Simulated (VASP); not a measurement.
Runs of VASP 6.6.1 on InAs. The structure is that of space group F-43m (No. 216), or close to it. The cells are those of the table. 

| task | cell | k mesh | smearing | gap on the mesh (eV) | pressure (GPa) |
| --- | --- | --- | --- | --- | --- |
| single point | a = 4.236 Å, angles 60.0°, 2 atoms | 10 × 10 × 10 | gaussian 0.01 eV | (a) | 3.1 |
| relaxation of cell and atoms | relaxed to 25 GPa from a = 4.017 Å, angles 60.0°, 2 atoms | 10 × 10 × 10 | gaussian 0.02 eV | 0.86 | 25.0 |
| single point | a = 4.086 Å, angles 60.0°, 2 atoms | 10 × 10 × 10 | gaussian 0.02 eV | 0.41 | 12.7 |
| relaxation of cell and atoms | relaxed to 12.5 GPa from a = 4.086 Å, angles 60.0°, 2 atoms | 10 × 10 × 10 | gaussian 0.02 eV | 0.40 | 12.5 |
| single point | a = 4.086 Å, angles 60.0°, 2 atoms | 12 × 12 × 12 | gaussian 0.1 eV | 0.41 | 12.7 |

Alike in all rows: level PBEsol; potentials or basis VASP PAW PBE potentials, release 64 (In_d, As); no spin polarisation; cutoff (eV) 500.

Task: Fill in the values left out.

Result: (a) none.

Caveats: the PAW data sets were made with another functional, which shifts forces and pressure a little; spin-orbit coupling is left out, which moves the levels of the heavy elements; semilocal functionals underestimate gaps, and a narrow one can read as zero (at least some runs); the cell stands under pressure (at least some runs); the cell is relaxed towards a set pressure, so the run minimises the enthalpy, not the energy (at least some runs).

A k mesh can miss the band edges, and the runs leave out spin-orbit coupling on As, In.

Wall time of the runs with 2 atoms in the input: PBEsol single point (3 runs), 20 to 47 s each; PBEsol cell relaxation (2 runs), 65 to 80 s each. They ran on one MPI rank of Intel Xeon (Emerald Rapids) or Intel Xeon 8481C. Launch command: `mpirun -np 1 vasp_std > vasp.out`. This isn't a like-for-like benchmark. The hosts were shared with other jobs, which can slow a run.
